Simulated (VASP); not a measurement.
Input of a VASP 6.6.1 run:

The input INCAR:

```
PREC = Accurate ; ENCUT = 520
EDIFF = 1E-6 ; ISMEAR = -1
SIGMA = 0.005 ; LREAL = False
LASPH = True ; NELM = 100
ALGO = Normal ; ISIF = 2
LWAVE = False ; LCHARG = True
GGA = PE ; LELF = True
LVHAR = True ; NBANDS = 17
```

File KPOINTS:

```
regular mesh
0
Gamma
  17 17 10
```

The input POSCAR:

```
Ni
1.0
    2.4726523327      0.0000000000      0.0000000000
   -1.2363261664      2.1413797349      0.0000000000
    0.0000000000      0.0000000000      4.0991691776
Ni
2
Direct
    0.3333333333      0.6666666667      0.2500000000
    0.6666666667      0.3333333333      0.7500000000
```

Potentials or basis: VASP PAW PBE potentials, release 64 (Ni).

Launch:

```console
$ cat potpaw_PBE.64/Ni/POTCAR > POTCAR
$ mpirun -np 1 vasp_std > vasp.out
```

(1) What does it give for the pressure?

(2) Estimate the band gap on the k mesh.

Results:

(1) 0.0 GPa.

(2) zero (bands 10 and 11 overlap by 0.54 eV).

Caveat: the run has no spin polarisation.

Cost: the PBE single point behind this (2 atoms in its input) took 63 s on one MPI rank of Intel Xeon 8259CL. The host was shared with other jobs, which can slow a run.
